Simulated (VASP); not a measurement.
# Ga (Fm-3m) in VASP: single point with PBEsol

Aim: the single point of Ga with PBEsol.

Program: VASP 6.6.1. These are calculated values, not measurements. Logs are shortened: lines on timing, memory, paths and dates and some standing lists are left out, and cuts for length are marked.

## Step 1: The cell of the first run

Symmetry: Fm-3m, No. 225, cubic system. The conventional cell has a = 9.067 Å, b = 9.067 Å, c = 9.067 Å, α = 90.00°, β = 90.00°, γ = 90.00°.

## Step 2: Single point, PBEsol

File INCAR:

```
SYSTEM = Ga
PREC = Accurate
ENCUT = 500
EDIFF = 1E-6
ISMEAR = -1
SIGMA = 0.1
LREAL = .FALSE.
LASPH = .TRUE.
NELM = 120
ALGO = Normal
ISIF = 2
LWAVE = .FALSE.
LCHARG = .TRUE.
GGA = PS
LELF = .TRUE.
LVHAR = .TRUE.
NBANDS = 12
GGA_COMPAT = .FALSE.
```

File KPOINTS:

```
Automatic mesh
0
G
  5 5 5
  0 0 0
```

File POSCAR:

```
Ga
1.0
    0.0000000000      4.5335200000      4.5335200000
    4.5335200000      0.0000000000      4.5335200000
    4.5335200000      4.5335200000      0.0000000000
Ga
1
Direct
    0.0000000000      0.0000000000      0.0000000000
```

Potentials or basis: VASP PAW PBE potentials, release 64 (Ga_d).

Started as:

```bash
$ cat potpaw_PBE.64/Ga_d/POTCAR > POTCAR
$ mpirun -np 1 vasp_std > vasp.out
```

OUTCAR:

```text
SYSTEM = Ga
   PREC = Accurate
   ENCUT = 500
   EDIFF = 1E-6
   ISMEAR = -1
   LREAL = .FALSE.
   LASPH = .TRUE.
   NELM = 120
   ISIF = 2
   GGA = PS

 ion  position               nearest neighbor table
   1  0.000  0.000  0.000-

  LATTYP: Found a face centered cubic cell.
 ALAT       =     9.0670400000

  Lattice vectors:

 A1 = (   0.0000000000,   4.5335200000,   4.5335200000)
 A2 = (   4.5335200000,   0.0000000000,   4.5335200000)
 A3 = (   4.5335200000,   4.5335200000,   0.0000000000)

Analysis of symmetry for initial positions (statically):
=====================================================================
 Subroutine PRICEL returns:
 Original cell was already a primitive cell.

 Routine SETGRP: Setting up the symmetry group for a
 face centered cubic supercell.

 Subroutine GETGRP returns: Found 48 space group operations
 (whereof 48 operations were pure point group operations)
 out of a pool of 48 trial point group operations.

The static configuration has the point symmetry O_h .

Analysis of symmetry for dynamics (positions and initial velocities):
=====================================================================
 Subroutine PRICEL returns:
 Original cell was already a primitive cell.

 Routine SETGRP: Setting up the symmetry group for a
 face centered cubic supercell.

 Subroutine GETGRP returns: Found 48 space group operations
 (whereof 48 operations were pure point group operations)
 out of a pool of 48 trial point group operations.

The dynamic configuration has the point symmetry O_h .

 Subroutine INISYM returns: Found 48 space group operations
 (whereof 48 operations are pure point group operations),
 and found     1 'primitive' translations

----------------------------------------------------------------------------------------

                                     Primitive cell

  volume of cell :     186.3531

  direct lattice vectors                    reciprocal lattice vectors
     0.000000000  4.533520000  4.533520000    -0.110289576  0.110289576  0.110289576
     4.533520000  0.000000000  4.533520000     0.110289576 -0.110289576  0.110289576
     4.533520000  4.533520000  0.000000000     0.110289576  0.110289576 -0.110289576

  length of vectors
     6.411365469  6.411365469  6.411365469     0.191027150  0.191027150  0.191027150

  position of ions in fractional coordinates (direct lattice)
     0.000000000  0.000000000  0.000000000

  ion indices of the primitive-cell ions
   primitive index   ion index
                 1           1

----------------------------------------------------------------------------------------

 KPOINTS: Automatic mesh

Automatic generation of k-mesh.
 Grid dimensions read from file:
 generate k-points for:    5    5    5

 Generating k-lattice:

  Cartesian coordinates                     Fractional coordinates (reciprocal lattice)
    -0.022057915  0.022057915  0.022057915     0.200000000  0.000000000  0.000000000
     0.022057915 -0.022057915  0.022057915     0.000000000  0.200000000  0.000000000
     0.022057915  0.022057915 -0.022057915     0.000000000  0.000000000  0.200000000

  Length of vectors
     0.038205430  0.038205430  0.038205430

  Shift w.r.t. Gamma in fractional coordinates (k-lattice)
     0.000000000  0.000000000  0.000000000

 Subroutine IBZKPT returns following result:
 ===========================================

 Found     10 irreducible k-points:

 Following reciprocal coordinates:
            Coordinates               Weight
  0.000000  0.000000  0.000000      1.000000
  0.200000  0.000000  0.000000      8.000000
  0.400000  0.000000  0.000000      8.000000
  0.200000  0.200000  0.000000      6.000000
  0.400000  0.200000  0.000000     24.000000
 -0.400000  0.200000  0.000000     24.000000
 -0.200000  0.200000  0.000000     12.000000
  0.400000  0.400000  0.000000      6.000000
 -0.400000  0.400000  0.000000     12.000000
 -0.400000  0.400000  0.200000     24.000000
   k-points           NKPTS =     10   k-points in BZ     NKDIM =     10   number of bands    NBANDS=     12
   number of dos      NEDOS =    301   number of ions     NIONS =      1
   total plane-waves  NPLWV = 110592
   dimension x,y,z NGX =    48 NGY =   48 NGZ =   48
   dimension x,y,z NGXF=    96 NGYF=   96 NGZF=   96
   ions per type =               1
   NGX,Y,Z   is equivalent  to a cutoff of  12.45, 12.45, 12.45 a.u.
   NGXF,Y,Z  is equivalent  to a cutoff of  24.89, 24.89, 24.89 a.u.
 SYSTEM =  Ga
   PREC   = accura    normal or accurate (medium, high low for compatibility)
   ISTART =      0    job   : 0-new  1-cont  2-samecut
   ICHARG =      2    charge: 1-file 2-atom 10-const
   ISPIN  =      1    spin polarized calculation?
   LNONCOLLINEAR =      F non collinear calculations
   LSORBIT =      F    spin-orbit coupling
   LASPH  =      T    aspherical Exc in radial PAW
   ENCUT  =  500.0 eV  36.75 Ry    6.06 a.u.  11.69 11.69 11.69*2*pi/ulx,y,z
   NELM   =    120;   NELMIN=  2; NELMDL= -5     # of ELM steps
   EDIFF  = 0.1E-05   stopping-criterion for ELM
   LREAL  =      F    real-space projection
   EDIFFG = 0.1E-04   stopping-criterion for IOM
   NSW    =      0    number of steps for IOM
   IBRION =     -1    ionic relax: 0-MD 1-quasi-New 2-CG
   NFREE  =      0    steps in history (QN), initial steepest desc. (CG)
   ISIF   =      2    stress and relaxation
   ISYM   =      2    0-nonsym 1-usesym 2-fastsym
   POTIM  = 0.5000    time-step for ionic-motion
   TEBEG  =    0.0;   TEEND  =   0.0 temperature during run
   PSTRESS=    0.0 pullay stress
   NELECT =      13.0000    total number of electrons
   NUPDOWN=      -1.0000    fix difference up-down
   EMIN   =  10.00;   EMAX   =-10.00  energy-range for DOS
   EFERMI =   0.00;   METHOD = LEGACY
   ISMEAR =    -1;   SIGMA  =   0.10  broadening in eV -4-tet -1-fermi 0-gaus
   EFERMI_NEDOS =   21; number of points for ismear=-14 and -15
   IALGO  =     38    algorithm
   IMIX   =      4    mixing-type and parameters
     AMIX     =   0.40;   BMIX     =  1.00
     AMIX_MAG =   1.60;   BMIX_MAG =  1.00
  volume/ion in A,a.u.               =     186.35      1257.57
  Fermi-wavevector in a.u.,A,eV,Ry     =   0.673923  1.273530  6.179392  0.454172
  Thomas-Fermi vector in A             =   1.750488
   LORBIT       =      0    0 simple, 1 ext, 2 COOP (PROOUT), +10 PAW based schemes
   GGA     = PS    functional components
   LHFCALC =     F    Hartree Fock is set to
   AEXX    =    0.0000 exact exchange contribution
   IVDW    =     0    specifies the selected vdW correction
   LEPSILON=     F    determine dielectric tensor
   LRPA    =     F    only Hartree local field effects (RPA)
 non-spin polarized calculation
  energy-cutoff  :      500.00
  volume of cell :      186.35
 maximum number of plane-waves:      4761
   NGX = 23   NGY = 23   NGZ = 23

 number of electron      12.9999990 magnetization

 Free energy of the ion-electron system (eV)
  ---------------------------------------------------
  ext. energy  EPLUGINS =         0.00000000
  ---------------------------------------------------
  free energy    TOTEN  =        -0.49253010 eV

  energy without entropy =       -0.34323161  energy(sigma->0) =       -0.41788086

 E-fermi :  -1.9343     XC(G=0):  -3.5391

 val. band max:       -1.9383162882   @ k =  -0.4000   0.4000   0.0000
 cond. band min:      -1.9308601776   @ k =   0.4000   0.2000   0.0000
 fundamental gap:      0.0074561106
 Fermi energy:        -1.9343480039

 k-point     1 :       0.0000    0.0000    0.0000
  band No.  band energies     occupation
      1     -18.3394      2.00000
      2     -18.3394      2.00000
      3     -18.3394      2.00000
      4     -18.3394      2.00000
      5     -18.3394      2.00000
      6      -8.1082      2.00000
      7      -1.2127      0.00147
      8      -1.2127      0.00147
      9      -1.2127      0.00147
     10      -0.1905      0.00000
     11       3.2773      0.00000
     12       3.2773      0.00000

 k-point     2 :       0.2000    0.0000    0.0000
  band No.  band energies     occupation
      1     -18.3394      2.00000
      2     -18.3394      2.00000
      3     -18.3394      2.00000
      4     -18.3394      2.00000
      5     -18.3394      2.00000
      6      -8.0888      2.00000
      7      -1.6487      0.10874
      8      -1.2462      0.00205
      9      -1.2462      0.00205
     10       0.3938      0.00000
     11       2.6172      0.00000
     12       3.3528      0.00000

 k-point     3 :       0.4000    0.0000    0.0000
  band No.  band energies     occupation
      1     -18.3394      2.00000
      2     -18.3394      2.00000
      3     -18.3394      2.00000
      4     -18.3393      2.00000
      5     -18.3393      2.00000
      6      -8.0568      2.00000
      7      -2.0573      1.54759
      8      -1.2972      0.00341
      9      -1.2972      0.00341
     10       0.9669      0.00000
     11       2.3872      0.00000
     12       3.0898      0.00000
[... 76 lines left out ...]
 k-point     9 :      -0.4000    0.4000    0.0000
  band No.  band energies     occupation
      1     -18.3394      2.00000
      2     -18.3394      2.00000
      3     -18.3394      2.00000
      4     -18.3393      2.00000
      5     -18.3393      2.00000
      6      -8.0336      2.00000
      7      -1.9383      1.01984
      8      -1.6782      0.14336
      9      -1.4589      0.01707
     10       1.3269      0.00000
     11       2.0180      0.00000
     12       2.8419      0.00000

 k-point    10 :      -0.4000    0.4000    0.2000
  band No.  band energies     occupation
      1     -18.3394      2.00000
      2     -18.3394      2.00000
      3     -18.3394      2.00000
      4     -18.3393      2.00000
      5     -18.3393      2.00000
      6      -8.0375      2.00000
      7      -1.9001      0.83045
      8      -1.6766      0.14121
      9      -1.4770      0.02042
     10       1.6330      0.00000
     11       2.2100      0.00000
     12       2.2833      0.00000

------------------------ aborting loop because EDIFF is reached ----------------------------------------

  FORCE on cell =-STRESS in cart. coord.  units (eV):
  Direction    XX          YY          ZZ          XY          YZ          ZX
  --------------------------------------------------------------------------------------
  -------------------------------------------------------------------------------------
  Total       -0.5552805     -0.5552805     -0.5552805      0.0000000      0.0000000     -0.0000000
  in kB       -4.7740438     -4.7740438     -4.7740438      0.0000000      0.0000000     -0.0000000
  external PRESSURE =      -4.7740438 kB  Pullay stress =       0.0000000 kB

 VOLUME and BASIS-vectors are now :
 -----------------------------------------------------------------------------
  energy-cutoff  :      500.00
  volume of cell :      186.35
      direct lattice vectors                 reciprocal lattice vectors
     0.000000000  4.533520000  4.533520000    -0.110289576  0.110289576  0.110289576
     4.533520000  0.000000000  4.533520000     0.110289576 -0.110289576  0.110289576
     4.533520000  4.533520000  0.000000000     0.110289576  0.110289576 -0.110289576

 POSITION                                       TOTAL-FORCE (eV/Angst)
 -----------------------------------------------------------------------------------
      0.00000      0.00000      0.00000         0.000000      0.000000      0.000000
 -----------------------------------------------------------------------------------
    total drift:                               -0.000000      0.000000      0.000000

  FREE ENERGIE OF THE ION-ELECTRON SYSTEM (eV)
  ---------------------------------------------------
  free  energy   TOTEN  =        -0.4925301017 eV

  energy  without entropy=       -0.3432316098  energy(sigma->0) =       -0.41788086
```

It took 21 s on 1 thread of Intel Xeon Platinum 8559C (Emerald Rapids), shared host; peak memory 0.3 GiB.

Results:

- Free energy: -0.4925 eV
- Pressure: -0.5 GPa

Levels at points of the mesh, in eV from the Fermi level:
```csv
k point,band 3,band 4,band 5,band 6,band 7,band 8,band 9,band 10
"(0.00, 0.00, 0.00)",-16.41,-16.41,-16.41,-6.17,0.72,0.72,0.72,1.74
```

Caveat: the PAW data sets were made with another functional, which shifts forces and pressure a little.
